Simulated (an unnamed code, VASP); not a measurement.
C: VASP beside the unnamed code

```
C
1.0
     1.94817    0.00000    0.00000
    -0.97409    1.68717    0.00000
     0.00000    0.00000    3.19365
C
2
Cartesian
  0.9741 0.5624 1.1964
  0.0000 1.1248 1.9973
```

Alike in both runs: task relaxation of cell and atoms; functional PBE; k mesh 12 × 12 × 6; occupations gaussian, width 0.1 eV; no spin polarisation.

|  | VASP | unnamed code |
| --- | --- | --- |
| version | VASP 6.6.1 | unnamed code |
| potentials or method | VASP PAW PBE potentials, release 64 (C_h) | scalar-relativistic, plane waves, PAW |
| plane-wave cutoff (eV) | 1300 | 420 |
| valence electrons in the cell | 8 | 8 |

VASP gave:

```
gap on the k mesh at the Fermi level, each at its own relaxed structure (eV)  : none
relaxed volume (Å³/atom)                                                      : 10.13
relaxed length of the cell vector where the two differ most in proportion (Å) : 3.853
```

Problem. What did the unnamed code give for the same quantities?

Solution. gap on the k mesh at the Fermi level, each at its own relaxed structure (eV): none; relaxed volume (Å³/atom): 10.73; relaxed length of the cell vector where the two differ most in proportion (Å): 4.072.

A gap of «none» marks a metal or a gap that the smearing closes. One of these differences is far larger than is usual between the two programs; its cause wasn't traced.

Noted on VASP's run: the volume moved by over 15 %.

Run times:

- unnamed code: 39 s of wall time on 1 thread of an Arm Neoverse N1, started by `dft run input.yaml --threads 1 --pin off --max-ram 2560MiB --backend cpu --events-out ev --progress --plain --runs-dir out`.

Each time is that of a single run on a shared host, so it is rough. The unnamed code's time covers its whole relaxation, of 21 steps. The unnamed code was a development build.
